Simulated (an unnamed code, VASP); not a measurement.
This is a calculation of MgTe for VASP 6.6.1.

INCAR

```
SYSTEM = MgTe
ALGO = Normal
EDIFF = 1E-7
EDIFFG = -0.01
ENCUT = 600
GGA = CA
GGA_COMPAT = .False.
IBRION = 2
ISIF = 3
ISMEAR = -1
LASPH = .True.
LCHARG = .False.
LREAL = .False.
LWAVE = .False.
NELM = 120
NELMIN = 4
NSW = 60
PREC = Accurate
SIGMA = 0.05
```

Contents of KPOINTS:

```
k-points
0
Gamma
  7 7 7
  0 0 0
```

The input POSCAR:

```
MgTe
1.0
    0.0000000000      3.2319988239      3.2319988239
    3.2319988239      0.0000000000      3.2319988239
    3.2319988239      3.2319988239      0.0000000000
Te Mg
1 1
Direct
    0.2500000000      0.2500000000      0.2500000000
    0.0000000000      0.0000000000      0.0000000000
```

Potentials or basis: VASP PAW LDA potentials, release 64 (Te, Mg).

The run is started by

```bash
$ cat potpaw_LDA.64/Te/POTCAR potpaw_LDA.64/Mg/POTCAR > POTCAR
$ mpirun -np 1 vasp_std > vasp.out
```

**Question.** Translate it to the unnamed code. Potentials there: unnamed-code PAW.

**Answer.** As run (the cutoff follows the program's own potentials):

File input.yaml:

```yaml
crystal:
  lattice:
    - [0.0, 3.2319988239, 3.2319988239]
    - [3.2319988239, 0.0, 3.2319988239]
    - [3.2319988239, 3.2319988239, 0.0]
  atoms:
    - { symbol: Te, position: [0.25, 0.25, 0.25] }
    - { symbol: Mg, position: [0.0, 0.0, 0.0] }
hamiltonian:
  xc: lda
  pseudopotentials: { kind: paw }
kpoints:
  mp_grid: { grid: [7, 7, 7] }
scf:
  occupations: { method: fermi_dirac, width: 0.05 }
output:
  forces: true
  stress: true
  eigenvalues: true
relax:
  f_tol: 0.01
  max_steps: 40
  cell: { stress_tol: 0.05 }
```

Potentials or basis: unnamed-code PAW.

Command:

```console
$ dft run input.yaml --threads 2 --pin off --max-ram 5632MiB --backend cpu --events-out ev --progress --plain --runs-dir out
```

Both were run:

|  | VASP | unnamed code | unnamed code less VASP |
| --- | --- | --- | --- |
| gap on the k mesh at the Fermi level, each at its own relaxed structure (eV) | 2.41 | 2.38 | -0.032 |
| relaxed volume (Å³/atom) | 32.26 | 32.32 | +0.059 |
| relaxed cell length with the largest relative difference (Å) | 4.502 | 4.505 | +0.0027 |

LDA's correlation is that of Perdew and Zunger in VASP and of Perdew and Wang (1992) in the unnamed code. VASP's potentials hold 8 valence electrons a cell and the unnamed code's 26, so a difference there can come from the potentials and not from the codes.

Spin-orbit coupling is off throughout. Noted on the unnamed code's run: odd divisions of the mesh miss points on the zone boundary, where band edges often lie, so the gap on the mesh can be too wide; the plane-wave basis is chosen anew once the cell has moved, so the energies of steps on either side of that aren't comparable.

Cost of the runs:

|  | VASP | unnamed code |
| --- | --- | --- |
| wall time | not given | 6 s |
| run on | 1 core | 2 threads |
| processor | Intel Xeon 8259CL | Arm Neoverse V1 |
| launch command | `mpirun -np 1 vasp_std > vasp.out` | `dft run input.yaml --threads 2 --pin off --max-ram 5632MiB --backend cpu --events-out ev --progress --plain --runs-dir out` |

Each time is that of a single run on a shared host, so it is rough. The unnamed code's time covers its whole relaxation, of 4 steps. The unnamed code was a development build. These times show the scale of the cost.
